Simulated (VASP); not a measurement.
# Mo12HS23 (a cell with a defect) in VASP: single point with PBE

Aim: the single point of Mo12HS23 (a cell with a defect) with PBE.

All numbers are computed with VASP 6.6.1; they aren't measurements. Logs are shortened: lines on timing, memory, paths and dates and some standing lists are left out, and cuts for length are marked.

## (1) The cell of the first run

The cell holds a defect, 36 atoms: a = 9.507 Å, b = 6.338 Å, c = 12.324 Å, α = 90.00°, β = 90.00°, γ = 120.00°.

## (2) Single point, PBE

The input, INCAR:

```
PREC     = Accurate       # precision mode
ENCUT    = 520            # plane-wave cutoff, eV
EDIFF    = 1E-7           # SCF threshold, eV
ISMEAR   = -1             # smearing method
SIGMA    = 0.01           # smearing width, eV
LREAL    = Auto         
LASPH    = True           # aspherical terms in the spheres
NELM     = 60             # most SCF steps
ALGO     = Normal         # electronic algorithm
ISIF     = 2              # what is computed and relaxed
LWAVE    = False          # write WAVECAR
LCHARG   = False          # write CHGCAR
GGA      = PE             # functional
NBANDS   = 178            # bands
NELECT   = 306.0        
LUSENCCL = False
```

The input, KPOINTS:

```
regular mesh
0
Gamma
  3 4 2
```

The input, POSCAR:

```
Mo12HS23
1.0
    9.5070000000      0.0000000000      0.0000000000
   -3.1690000000      5.4888690092      0.0000000000
    0.0000000000      0.0000000000     12.3240000000
Mo H S
12 1 23
Direct
    0.1109463556      0.3332126301      0.2495787594
    0.1110034318      0.8332743316      0.2497044712
    0.4443019150      0.3332393585      0.2499557977
    0.4442666519      0.8332014430      0.2499476075
    0.7777293464      0.3332620181      0.2499104380
    0.7777192104      0.8333369159      0.2498443719
    0.2218758138      0.1705901543      0.7476441842
    0.2210366194      0.6615169970      0.7475159278
    0.5547763316      0.1656762317      0.7442871799
    0.5531245470      0.6652797645      0.7466036364
    0.8925531134      0.1700243015      0.7493971042
    0.8919313455      0.6684875181      0.7488506735
    0.1087873444      0.3321515498      0.6690826755
    0.1113687321      0.8339660541      0.6217940246
    0.4405351526      0.3345417848      0.6192840837
    0.4396100029      0.8254723249      0.6192953866
    0.7844282677      0.3358391649      0.6214808139
    0.7825975153      0.8391114906      0.6225708512
    0.2222921413      0.1666553705      0.1231835922
    0.2222564172      0.6667853949      0.1231783233
    0.5554249503      0.1665674480      0.1233986792
    0.5554326950      0.6665954054      0.1233224738
    0.8886146604      0.1665071875      0.1231720072
    0.8886630103      0.6664671290      0.1232070897
    0.1126035754      0.3343900074      0.8766017858
    0.1162081433      0.8372226716      0.8746442985
    0.4424320471      0.3291917130      0.8731046201
    0.4419256588      0.8337365476      0.8730274521
    0.7760331811      0.3290279367      0.8740555004
    0.7768745904      0.8351401138      0.8743849080
    0.2218163267      0.1665358070      0.3762563879
    0.2217608475      0.6661730103      0.3762466115
    0.5554697927      0.1665852811      0.3764832127
    0.5555288953      0.6666912989      0.3763566167
    0.8891093904      0.1668066466      0.3762927816
    0.8889619801      0.6667369973      0.3763356722
```

Potentials or basis: VASP PAW PBE potentials, release 64 (Mo_sv, H, S).

Command:

```bash
$ cat potpaw_PBE.64/Mo_sv/POTCAR potpaw_PBE.64/H/POTCAR potpaw_PBE.64/S/POTCAR > POTCAR
$ mpirun -np 1 vasp_std > vasp.out
```

OUTCAR:

```text
PREC = Accurate
   ENCUT = 520
   EDIFF = 1E-7
   ISMEAR = -1
   LREAL = Auto
   LASPH = True
   NELM = 60
   ISIF = 2
   GGA = PE
   NELECT = 306.0

 ion  position               nearest neighbor table
   1  0.111  0.333  0.250-  35 2.40  32 2.40  23 2.40  31 2.40  19 2.40  20 2.40   5 3.17   6 3.17
                             2 3.17   4 3.17   2 3.17   3 3.17
   2  0.111  0.833  0.250-  36 2.40  32 2.40  31 2.40  20 2.40  19 2.40  24 2.40   4 3.17   3 3.17
                             6 3.17   5 3.17   1 3.17   1 3.17
   3  0.444  0.333  0.250-  34 2.40  31 2.40  33 2.40  21 2.40  19 2.40  22 2.40   2 3.17   4 3.17
                             4 3.17   1 3.17   6 3.17   5 3.17
   4  0.444  0.833  0.250-  34 2.40  32 2.40  33 2.40  21 2.40  20 2.40  22 2.40   2 3.17   1 3.17
                             3 3.17   3 3.17   6 3.17   5 3.17
   5  0.778  0.333  0.250-  35 2.40  36 2.40  21 2.40  33 2.40  23 2.40  24 2.40   1 3.17   6 3.17
                             2 3.17   6 3.17   4 3.17   3 3.17
   6  0.778  0.833  0.250-  34 2.40  35 2.40  36 2.40  22 2.40  23 2.40  24 2.40   1 3.17   5 3.17
                             2 3.17   5 3.17   4 3.17   3 3.17
   7  0.222  0.171  0.748-  13 2.06  27 2.39  15 2.40  25 2.40  26 2.41  14 2.41   8 3.12  11 3.13
                            10 3.14  12 3.16   9 3.18   8 3.22
   8  0.221  0.662  0.748-  13 2.05  28 2.39  16 2.39  25 2.40  26 2.41  14 2.41   7 3.12  11 3.12
                            10 3.15  12 3.15   9 3.18   7 3.22
   9  0.555  0.166  0.744-  28 2.42  27 2.42  16 2.42  15 2.42  17 2.42  29 2.42  10 3.16  10 3.17
[... 29 lines left out ...]
  35  0.889  0.167  0.376-   1 2.40   5 2.40   6 2.40
  36  0.889  0.667  0.376-   2 2.40   5 2.40   6 2.40

  Warning from LATTYP: Monoclinic adjustment (A1->A3, A2->A1, A3->A2)!
  Warning from LATTYP: Got some problem with cell dimensions!
  Tried to take original basis but could not verify dimensions!
  LATTYP: Found a simple monoclinic cell.
 ALAT       =     6.3380000000
 B/A-ratio  =     1.9444619754
 C/A-ratio  =     1.3228756555
 COS(beta)  =    -0.1889822365

  Lattice vectors:

 A1 = (  -3.1690000000,   5.4888690092,   0.0000000000)
 A2 = (   0.0000000000,   0.0000000000, -12.3240000000)
 A3 = (  -6.3380000000,  -5.4888690092,   0.0000000000)

Analysis of symmetry for initial positions (statically):
=====================================================================
 Subroutine PRICEL returns:
 Original cell was already a primitive cell.

 Routine SETGRP: Setting up the symmetry group for a
 simple monoclinic supercell.

 Subroutine GETGRP returns: Found  1 space group operations
 (whereof  1 operations were pure point group operations)
 out of a pool of  4 trial point group operations.

The static configuration has the point symmetry C_1 .

Analysis of symmetry for dynamics (positions and initial velocities):
=====================================================================
 Subroutine PRICEL returns:
 Original cell was already a primitive cell.

 Routine SETGRP: Setting up the symmetry group for a
 simple monoclinic supercell.

 Subroutine GETGRP returns: Found  1 space group operations
 (whereof  1 operations were pure point group operations)
 out of a pool of  4 trial point group operations.

The dynamic configuration has the point symmetry C_1 .

 Subroutine INISYM returns: Found  1 space group operations
 (whereof  1 operations are pure point group operations),
 and found     1 'primitive' translations

----------------------------------------------------------------------------------------

                                     Primitive cell

  volume of cell :     643.0993

  direct lattice vectors                    reciprocal lattice vectors
     9.507000000  0.000000000  0.000000000     0.105185653  0.060728965 -0.000000000
    -3.169000000  5.488869009  0.000000000     0.000000000  0.182186895  0.000000000
     0.000000000  0.000000000 12.324000000     0.000000000 -0.000000000  0.081142486

  length of vectors
     9.507000000  6.338000000 12.324000000     0.121457930  0.182186895  0.081142486

  position of ions in fractional coordinates (direct lattice)
     0.110946356  0.333212630  0.249578759
     0.111003432  0.833274332  0.249704471
     0.444301915  0.333239359  0.249955798
     0.444266652  0.833201443  0.249947607
     0.777729346  0.333262018  0.249910438
     0.777719210  0.833336916  0.249844372
[... 28 lines left out ...]
     0.889109390  0.166806647  0.376292782
     0.888961980  0.666736997  0.376335672

  ion indices of the primitive-cell ions
   primitive index   ion index
                 1           1
                 2           2
                 3           3
                 4           4
                 5           5
                 6           6
[... 28 lines left out ...]
                35          35
                36          36

----------------------------------------------------------------------------------------

 KPOINTS: regular mesh

Automatic generation of k-mesh.
 Grid dimensions read from file:
 generate k-points for:    3    4    2

 Generating k-lattice:

  Cartesian coordinates                     Fractional coordinates (reciprocal lattice)
     0.035061884  0.020242988 -0.000000000     0.333333333 -0.000000000  0.000000000
     0.000000000  0.045546724  0.000000000     0.000000000  0.250000000  0.000000000
     0.000000000 -0.000000000  0.040571243     0.000000000  0.000000000  0.500000000

  Length of vectors
     0.040485977  0.045546724  0.040571243

  Shift w.r.t. Gamma in fractional coordinates (k-lattice)
     0.000000000  0.000000000  0.000000000

 Subroutine IBZKPT returns following result:
 ===========================================

 Found     14 irreducible k-points:

 Following reciprocal coordinates:
            Coordinates               Weight
  0.000000  0.000000  0.000000      1.000000
  0.333333  0.000000  0.000000      2.000000
  0.000000  0.250000  0.000000      2.000000
  0.333333  0.250000  0.000000      2.000000
 -0.333333  0.250000  0.000000      2.000000
  0.000000  0.500000  0.000000      1.000000
  0.333333  0.500000  0.000000      2.000000
  0.000000  0.000000  0.500000      1.000000
  0.333333  0.000000  0.500000      2.000000
  0.000000  0.250000  0.500000      2.000000
  0.333333  0.250000  0.500000      2.000000
 -0.333333  0.250000  0.500000      2.000000
  0.000000  0.500000  0.500000      1.000000
  0.333333  0.500000  0.500000      2.000000
   k-points           NKPTS =     14   k-points in BZ     NKDIM =     14   number of bands    NBANDS=    178
   number of dos      NEDOS =    301   number of ions     NIONS =     36
   total plane-waves  NPLWV = 331776
   dimension x,y,z NGX =    72 NGY =   48 NGZ =   96
   dimension x,y,z NGXF=   144 NGYF=   96 NGZF=  192
   ions per type =              12   1  23
   NGX,Y,Z   is equivalent  to a cutoff of  12.59, 12.59, 12.95 a.u.
   NGXF,Y,Z  is equivalent  to a cutoff of  25.18, 25.18, 25.90 a.u.
 SYSTEM =  unknown system
   PREC   = accura    normal or accurate (medium, high low for compatibility)
   ISTART =      0    job   : 0-new  1-cont  2-samecut
   ICHARG =      2    charge: 1-file 2-atom 10-const
   ISPIN  =      1    spin polarized calculation?
   LNONCOLLINEAR =      F non collinear calculations
   LSORBIT =      F    spin-orbit coupling
   LASPH  =      T    aspherical Exc in radial PAW
   ENCUT  =  520.0 eV  38.22 Ry    6.18 a.u.  17.68 11.78 22.91*2*pi/ulx,y,z
   NELM   =     60;   NELMIN=  2; NELMDL= -5     # of ELM steps
   EDIFF  = 0.1E-06   stopping-criterion for ELM
   LREAL  =      T    real-space projection
   EDIFFG = 0.1E-05   stopping-criterion for IOM
   NSW    =      0    number of steps for IOM
   IBRION =     -1    ionic relax: 0-MD 1-quasi-New 2-CG
   NFREE  =      0    steps in history (QN), initial steepest desc. (CG)
   ISIF   =      2    stress and relaxation
   ISYM   =      2    0-nonsym 1-usesym 2-fastsym
   POTIM  = 0.5000    time-step for ionic-motion
   TEBEG  =    0.0;   TEEND  =   0.0 temperature during run
   PSTRESS=    0.0 pullay stress
   NELECT =     306.0000    total number of electrons
   NUPDOWN=      -1.0000    fix difference up-down
   EMIN   =  10.00;   EMAX   =-10.00  energy-range for DOS
   EFERMI =   0.00;   METHOD = LEGACY
   ISMEAR =    -1;   SIGMA  =   0.01  broadening in eV -4-tet -1-fermi 0-gaus
   EFERMI_NEDOS =   21; number of points for ismear=-14 and -15
   IALGO  =     38    algorithm
   IMIX   =      4    mixing-type and parameters
     AMIX     =   0.40;   BMIX     =  1.00
     AMIX_MAG =   1.60;   BMIX_MAG =  1.00
  volume/ion in A,a.u.               =      17.86       120.55
  Fermi-wavevector in a.u.,A,eV,Ry     =   1.278074  2.415209 22.224747  1.633473
  Thomas-Fermi vector in A             =   2.410637
   LORBIT       =      0    0 simple, 1 ext, 2 COOP (PROOUT), +10 PAW based schemes
   GGA     = PE    functional components
   LHFCALC =     F    Hartree Fock is set to
   AEXX    =    0.0000 exact exchange contribution
   IVDW    =     0    specifies the selected vdW correction
   LEPSILON=     F    determine dielectric tensor
   LRPA    =     F    only Hartree local field effects (RPA)
 non-spin polarized calculation
  energy-cutoff  :      520.00
  volume of cell :      643.10
 maximum number of plane-waves:     17358
   NGX = 35   NGY = 23   NGZ = 45

 number of electron     305.9999992 magnetization

 Free energy of the ion-electron system (eV)
  ---------------------------------------------------
  ext. energy  EPLUGINS =         0.00000000
  ---------------------------------------------------
  free energy    TOTEN  =      -265.88565319 eV

  energy without entropy =     -265.88474996  energy(sigma->0) =     -265.88520157

 E-fermi :   7.0779     XC(G=0): -10.6593

 val. band max:        7.0534143967   @ k =   0.0000   0.5000   0.0000
 cond. band min:       7.0971547639   @ k =   0.0000   0.0000   0.5000
 fundamental gap:      0.0437403672
 Fermi energy:         7.0778796588

 k-point     1 :       0.0000    0.0000    0.0000
  band No.  band energies     occupation
      1     -54.6551      2.00000
      2     -54.6300      2.00000
      3     -54.6150      2.00000
      4     -54.5783      2.00000
      5     -54.5488      2.00000
      6     -54.5093      2.00000
[... 2341 lines left out ...]
    164       8.8093      0.00000
    165       8.8256      0.00000
 [bands above 165 left out]

------------------------ aborting loop because EDIFF is reached ----------------------------------------

  FORCE on cell =-STRESS in cart. coord.  units (eV):
  Direction    XX          YY          ZZ          XY          YZ          ZX
  --------------------------------------------------------------------------------------
  -------------------------------------------------------------------------------------
  Total      -10.0980863    -10.2782718     -3.9113693     -0.0309140      0.0663072      0.0929473
  in kB      -25.1577392    -25.6066420     -9.7445403     -0.0770172      0.1651937      0.2315631
  external PRESSURE =     -20.1696405 kB  Pullay stress =       0.0000000 kB

 VOLUME and BASIS-vectors are now :
 -----------------------------------------------------------------------------
  energy-cutoff  :      520.00
  volume of cell :      643.10
      direct lattice vectors                 reciprocal lattice vectors
     9.507000000  0.000000000  0.000000000     0.105185653  0.060728965 -0.000000000
    -3.169000000  5.488869009  0.000000000     0.000000000  0.182186895  0.000000000
     0.000000000  0.000000000 12.324000000     0.000000000 -0.000000000  0.081142486

 POSITION                                       TOTAL-FORCE (eV/Angst)
 -----------------------------------------------------------------------------------
     -0.00118      1.82896      3.07581         0.000139      0.000104      0.000846
     -1.58534      4.57373      3.07736        -0.000584     -0.000085      0.002890
      3.16794      1.82911      3.08046        -0.000999      0.000577     -0.000261
      1.58323      4.57333      3.08035        -0.000025     -0.000391      0.000130
      6.33777      1.82923      3.07990         0.000354     -0.000356     -0.001093
      4.75293      4.57408      3.07908         0.000526      0.000629     -0.001121
[... 28 lines left out ...]
      7.92415      0.91558      4.63743         0.000182      0.000162     -0.010029
      6.33847      3.65963      4.63796        -0.000994     -0.000535     -0.013117
 -----------------------------------------------------------------------------------
    total drift:                               -0.000737     -0.003398      0.007883

  FREE ENERGIE OF THE ION-ELECTRON SYSTEM (eV)
  ---------------------------------------------------
  free  energy   TOTEN  =      -265.8856531894 eV

  energy  without entropy=     -265.8847499592  energy(sigma->0) =     -265.88520157
```

It took 6.2 min on 1 × NVIDIA H100 80GB with 1 thread of AMD EPYC 7R13 (Zen 3), shared host; peak memory 2.2 GiB.

Results:

- Free energy: -265.8857 eV
- Largest force: 0.039 eV/Å

Forces in eV/Å, atoms in the order of the input:
```
Mo   0.000  0.000  0.001
Mo  -0.001  0.000  0.003
Mo  -0.001  0.001  0.000
Mo   0.000  0.000  0.000
Mo   0.000  0.000 -0.001
Mo   0.001  0.001 -0.001
Mo  -0.004 -0.013 -0.004
Mo  -0.001 -0.005 -0.005
Mo  -0.002 -0.001  0.004
Mo  -0.007 -0.009 -0.002
Mo  -0.027 -0.011  0.026
Mo   0.004 -0.001 -0.007
H    0.010  0.007  0.001
S    0.001 -0.002  0.010
S   -0.001 -0.001  0.016
S    0.001  0.008  0.013
S   -0.012  0.004  0.001
S   -0.001 -0.008  0.003
S    0.000  0.000  0.013
S    0.000  0.000  0.013
S    0.000  0.000  0.012
S    0.000  0.000  0.012
S   -0.001 -0.001  0.012
S   -0.001  0.000  0.010
S   -0.004 -0.002 -0.010
S    0.010  0.008 -0.015
S    0.010  0.008 -0.011
S    0.010  0.009 -0.010
S    0.005  0.003 -0.010
S    0.008  0.008 -0.010
S   -0.002  0.003 -0.007
S    0.002 -0.003 -0.007
S    0.001  0.001 -0.013
S    0.001  0.000 -0.011
S    0.000  0.000 -0.010
S   -0.001 -0.001 -0.013
```

Caveat: the cell carries a net charge on a neutralising background, which shifts energy and pressure; the cell is charged against a uniform background, so pressure and absolute levels hang on convention.
